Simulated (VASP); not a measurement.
BeTe:

```
CELL_PARAMETERS angstrom
0.10520 2.82068 2.82068
2.82068 0.10520 2.82068
2.82068 2.82068 0.10520
ATOMIC_POSITIONS crystal
Be 0.00231 0.00231 0.00231
Te 0.24769 0.24769 0.24769
```

This cell differs from its parent crystal: epitaxial 111 strain -4.0%.

Base run:

| Quantity | Value |
| --- | --- |
| Program | VASP 6.6.1 |
| Functional | r2SCAN |
| Potentials or basis | VASP PAW PBE potentials, release 64 (Be, Te) |
| Cutoff | 520 eV |
| k mesh | 8 × 8 × 8 |
| Occupations | gaussian, width 0.01 eV |
| Spin | no spin polarisation |

Its results: band gap on the k mesh 1.91 eV (least direct gap 3.19 eV); pressure 4.8 GPa; largest force 0.006 eV/Å.

Problem. The run is repeated on the same cell with these changes: functional from r2SCAN to PBE; occupations from gaussian, width 0.01 eV to fermi-dirac, width 0.02 eV. What comes out?

Solution. Band gap on the k mesh 1.57 eV (least direct gap 2.80 eV); pressure 4.8 GPa; largest force 0.021 eV/Å.

Caveats: the cell stands under pressure; spin-orbit coupling is left out, which moves the levels of the heavy elements; the PAW data sets were made with another functional, which shifts forces and pressure a little (at least some runs).

A k mesh can miss the band edges.

Wall times with 2 atoms in the input: PBE single point, 16 s; r2SCAN single point, 62 s. They ran on one MPI rank of Intel Xeon Platinum 8559C (Emerald Rapids). Launch command: `mpirun -np 1 vasp_std > vasp.out`. The times give a sense of scale, and aren't a controlled comparison. The hosts were shared with other jobs.
